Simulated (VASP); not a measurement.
The system is FePt3.

```xyz
4
Lattice="2.7963 0.0000 0.0000 -1.3981 2.4217 0.0000 0.0000 0.0000 8.8064" Properties=species:S:1:pos:R:3 pbc="T T T"
Fe    1.3981    0.8072    4.4032
Pt    0.0000    1.6144    6.6048
Pt    0.0000    1.6144    2.2016
Pt    1.3981    0.8072    0.0000
```

* Program: VASP 6.6.1
* Task: relaxation of cell and atoms
* Functional: PBE
* Potentials or basis: VASP PAW PBE potentials, release 64 (Fe, Pt)
* Cutoff: 600 eV
* k mesh: 6 × 6 × 2
* Occupations: gaussian, width 0.1 eV
* Spin: collinear spin, ferromagnetic start
* Starting moments: [4.0, 0.0, 0.0, 0.0] μB

At the start: pressure 2.4 GPa; volume 14.91 Å³/atom.

**Question.** Where does the relaxation end?

**Answer.** Over 10 steps the energy falls by 105.6 meV/atom and the volume is 14.87 Å³/atom (-0.2 %); space group P-6m2 (No. 187, to 0.1 Å) before and after; moment 3.29 μB per cell.

The path:
```csv
step,energy change (eV),largest force (eV/Å),pressure (GPa),volume (Å³)
1,0.0000,2.1075,2.39,59.63
2,-0.3347,0.6317,-6.80,61.50
3,-0.3352,0.6036,-6.94,61.55
4,-0.2657,0.2201,13.96,56.61
5,-0.4018,0.3188,0.63,59.42
6,-0.4214,0.0414,0.58,59.31
7,-0.4216,0.0668,0.57,59.32
8,-0.4217,0.0362,-0.80,59.71
9,-0.4221,0.0503,-0.18,59.52
10,-0.4224,0.0223,-0.01,59.49
```

Final structure:
```
CELL_PARAMETERS angstrom
2.74768 0.00000 0.00000
-1.37384 2.37956 0.00000
0.00000 0.00000 9.09919
ATOMIC_POSITIONS crystal
Fe 0.66667 0.33333 0.50000
Pt 0.33333 0.66667 0.73206
Pt 0.33333 0.66667 0.26794
Pt 0.66667 0.33333 0.00000
```

Caveat: the k points lie up to 0.44 Å⁻¹ apart in the final cell.

Timing: the PBE cell relaxation behind this (4 atoms in its input) took 12 min of wall time on one MPI rank of Intel Xeon Platinum 8259CL (Skylake/Cascade Lake). Launch command: `mpirun -np 1 vasp_std > vasp.out`. The host was shared, so the time is rough.
